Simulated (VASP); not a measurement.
Here is a VASP 6.6.1 calculation.

Contents of INCAR:

```
PREC     = Accurate       # precision mode
ENCUT    = 520            # plane-wave cutoff, eV
EDIFF    = 1E-6           # SCF threshold, eV
ISMEAR   = 1              # smearing method
SIGMA    = 0.05           # smearing width, eV
LREAL    = False          # projectors in reciprocal space
LASPH    = True           # aspherical terms in the spheres
NELM     = 80             # most SCF steps
ALGO     = Normal         # electronic algorithm
ISIF     = 2              # what is computed and relaxed
LWAVE    = False          # write WAVECAR
LCHARG   = True           # write CHGCAR
GGA      = PS             # functional
LELF     = True           # ELF
LVHAR    = True         
NBANDS   = 30             # bands
```

File KPOINTS:

```
Automatic mesh
0
Gamma
  6 6 6
```

POSCAR

```
Sc
1.0
    4.5487226549      0.0000000000      0.0000000000
    0.0000000000      4.5487226549      0.0000000000
    0.0000000000      0.0000000000      4.5487226549
Sc
4
Direct
    0.0000000000      0.0000000000      0.0000000000
    0.0000000000      0.5000000000      0.5000000000
    0.5000000000      0.0000000000      0.5000000000
    0.5000000000      0.5000000000      0.0000000000
```

Potentials or basis: VASP PAW PBE potentials, release 64 (Sc_sv).

Command:

```bash
$ cat potpaw_PBE.64/Sc_sv/POTCAR > POTCAR
$ mpirun -np 1 vasp_std > vasp.out
```

Q: What does it give for the band gap on the k mesh?

A: Zero (bands 22 and 23 overlap by 1.04 eV).

Q: Predict the pressure.

A: 0.1 GPa.

Caveat: the PAW data sets were made with another functional, which shifts forces and pressure a little.

The PBEsol single point behind this (4 atoms in its input) needed 22 s (wall time) on one MPI rank of Intel Xeon 6975P-C (Granite Rapids). The host was shared, so the time is rough.
